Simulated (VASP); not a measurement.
Input of a VASP 6.6.1 run:

File INCAR:

```
SYSTEM = Te2Mo
PREC     = Accurate       ! precision mode
ENCUT    = 400            ! plane-wave cutoff, eV
EDIFF    = 1E-6           ! SCF threshold, eV
ISMEAR   = 0              ! smearing method
SIGMA    = 0.05           ! smearing width, eV
LREAL    = .False.        ! projectors in reciprocal space
LASPH    = .True.         ! aspherical terms in the spheres
NELM     = 120            ! most SCF steps
ALGO     = Normal         ! electronic algorithm
ISIF     = 2              ! what is computed and relaxed
LWAVE    = .False.        ! write WAVECAR
LCHARG   = .False.        ! write CHGCAR
LDIPOL   = .True.       
IDIPOL   = 3            
DIPOL    = 0.5 0.5 0.255
GGA      = PE             ! functional
IVDW     = 12             ! dispersion correction
NBANDS   = 20             ! bands
GGA_COMPAT= .False.      
NELMDL   = -8
```

The input KPOINTS:

```
regular mesh
0
Gamma
  9 9 1
  0 0 0
```

POSCAR

```
Te2Mo
1.0
    3.5038814672      0.0000000000      0.0000000000
   -1.7519407336      3.0344503624      0.0000000000
    0.0000000000      0.0000000000     24.7677196825
Te Mo
2 1
Direct
    0.3333333333      0.6666666667      0.1816881028
    0.3333333333      0.6666666667      0.3284056807
    0.6666666667      0.3333333333      0.2550468917
```

Potentials or basis: VASP PAW PBE potentials, release 64 (Te, Mo_sv).

Launch:

```console
$ cat potpaw_PBE.64/Te/POTCAR potpaw_PBE.64/Mo_sv/POTCAR > POTCAR
$ mpirun -np 1 vasp_std > vasp.out
```

Question: Estimate the dispersion energy per atom.

Answer: -0.401 eV.

Question: Predict the band gap on the k mesh.

Answer: 1.19 eV.

Question: Predict the largest force.

Answer: 0.015 eV/Å.

Forces in eV/Å, atoms in the order of the input:
```
Te   0.000  0.000 -0.015
Te   0.000  0.000  0.015
Mo   0.000  0.000  0.000
```

Caveat: spin-orbit coupling is left out, which moves the levels of the heavy elements.

The PBE+D3(BJ) single point behind this (3 atoms in its input) needed 84 s of wall time on one MPI rank of Intel Xeon 8481C. The host was shared with other jobs.
